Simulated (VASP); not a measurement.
A run of VASP 6.6.1 is set up as follows.

INCAR

```
SYSTEM = Hf2Si
ALGO = Normal
EDIFF = 1E-6
ENCUT = 520
GGA = PE
ISIF = 2
ISMEAR = 0
LASPH = .TRUE.
LCHARG = .FALSE.
LREAL = .FALSE.
LWAVE = .FALSE.
NBANDS = 33
NELM = 100
PREC = Accurate
SIGMA = 0.1
```

File KPOINTS:

```
k-points
0
G
  8 8 8
  0 0 0
```

POSCAR

```
Hf2Si
1.0
    0.0000000000      3.9746471228      3.9746471228
    3.9746471228      0.0000000000      3.9746471228
    3.9746471228      3.9746471228      0.0000000000
Hf Si
4 2
Direct
    0.6250000000      0.6250000000      0.6250000000
    0.1250000000      0.6250000000      0.6250000000
    0.6250000000      0.6250000000      0.1250000000
    0.6250000000      0.1250000000      0.6250000000
    0.0000000000      0.0000000000      0.0000000000
    0.2500000000      0.2500000000      0.2500000000
```

Potentials or basis: VASP PAW PBE potentials, release 64 (Hf_pv, Si).

Run with:

```sh
$ cat potpaw_PBE.64/Hf_pv/POTCAR potpaw_PBE.64/Si/POTCAR > POTCAR
$ mpirun -np 1 vasp_std > vasp.out
```

Problem. What does it give for the band gap on the k mesh?

Solution. Zero (band 24 reaches 5.75 eV, above the bottom of band 25 at 4.80 eV).

Problem. Predict the pressure.

Solution. -0.4 GPa.

Caveat: spin-orbit coupling is left out, which moves the levels of the heavy elements.

Timing: the PBE single point behind this (6 atoms in its input) took 98 s of wall time on one MPI rank of Intel Xeon Platinum 8488C (Sapphire Rapids). The host was shared with other jobs, which can slow a run.
